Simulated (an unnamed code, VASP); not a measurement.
Ga2O3 in VASP and in the unnamed code

File INCAR:

```
SYSTEM = Ga2O3
PREC = Accurate
ENCUT = 600
EDIFF = 1E-6
ISMEAR = 0
SIGMA = 0.05
LREAL = .False.
LASPH = .True.
NELM = 120
ALGO = Normal
ISIF = 2
LWAVE = .False.
LCHARG = .False.
GGA = PE
NBANDS = 55
GGA_COMPAT = .False.
```

Contents of KPOINTS:

```
regular mesh
0
Gamma
  6 6 6
  0 0 0
```

POSCAR

```
Ga2O3
1.0
    2.5287245564      1.4599598033      4.5410352127
   -2.5287245564      1.4599598033      4.5410352127
    0.0000000000     -2.9199196066      4.5410352127
Ga O
4 6
Direct
    0.3411878136      0.3411878136      0.3411878136
    0.1294503058      0.1294503058      0.1294503058
    0.6588121864      0.6588121864      0.6588121864
    0.8705496942      0.8705496942      0.8705496942
    0.5493385973      0.9429919309      0.2579125348
    0.2579125348      0.5493385973      0.9429919309
    0.9429919309      0.2579125348      0.5493385973
    0.4506614027      0.0570080691      0.7420874652
    0.7420874652      0.4506614027      0.0570080691
    0.0570080691      0.7420874652      0.4506614027
```

Input for the unnamed code:

```yaml
crystal:
  lattice:
    - [2.5287245564, 1.4599598033, 4.5410352127]
    - [-2.5287245564, 1.4599598033, 4.5410352127]
    - [0.0, -2.9199196066, 4.5410352127]
  atoms:
    - { symbol: Ga, position: [0.3411878136, 0.3411878136, 0.3411878136] }
    - { symbol: Ga, position: [0.1294503058, 0.1294503058, 0.1294503058] }
    - { symbol: Ga, position: [0.6588121864, 0.6588121864, 0.6588121864] }
    - { symbol: Ga, position: [0.8705496942, 0.8705496942, 0.8705496942] }
    - { symbol: O, position: [0.5493385973, 0.9429919309, 0.2579125348] }
    - { symbol: O, position: [0.2579125348, 0.5493385973, 0.9429919309] }
    - { symbol: O, position: [0.9429919309, 0.2579125348, 0.5493385973] }
    - { symbol: O, position: [0.4506614027, 0.0570080691, 0.7420874652] }
    - { symbol: O, position: [0.7420874652, 0.4506614027, 0.0570080691] }
    - { symbol: O, position: [0.0570080691, 0.7420874652, 0.4506614027] }
basis:
  ecutwfc: 420
  xc_grid: 2
kpoints:
  mp_grid: { grid: [6, 6, 6] }
hamiltonian:
  xc: pbe
scf:
  occupations: { method: gaussian, width: 0.05 }
  mixing: { algorithm: msr1, beta: 0.5 }
output:
  forces: true
  eigenvalues: true
  stress: true
```

Alike in both runs: task single point; functional PBE; k mesh 6 × 6 × 6; occupations gaussian, width 0.05 eV; no spin polarisation.

|  | VASP | unnamed code |
| --- | --- | --- |
| version | VASP 6.6.1 | unnamed code |
| potentials or method | VASP PAW PBE potentials, release 64 (Ga_d, O) | scalar-relativistic, plane waves, PAW |
| plane-wave cutoff (eV) | 600 | 420 |
| valence electrons in the cell | 88 | 88 |

```tsv
	VASP	unnamed code	unnamed code less VASP
gap on the k mesh at the Fermi level (eV)	2.36	2.37	+0.010
pressure (GPa)	3.3	2.7	-0.59
traceless stress, the component that is largest in VASP (GPa)	0.33	0.47	+0.137
rms of the force components (eV/Å)	0.439	0.428	-0.0113
```

Atom by atom the forces differ by 0.014 eV/Å (rms over components).

Run times:

|  | VASP | unnamed code |
| --- | --- | --- |
| wall time | not given | 5.9 s |
| run on | 1 core | 2 threads |
| processor | virtual AMD Turin | Intel Xeon Platinum 8259CL (Skylake/Cascade Lake) |
| launch command | `mpirun -np 1 vasp_std > vasp.out` | `dft run input.yaml --threads 2 --pin off --max-ram 5120MiB --backend cpu --events-out ev --progress --plain --runs-dir out` |

Each time is that of a single run on a shared host, so it is rough. A run may also have computed things that aren't shown. The unnamed code was a development build.
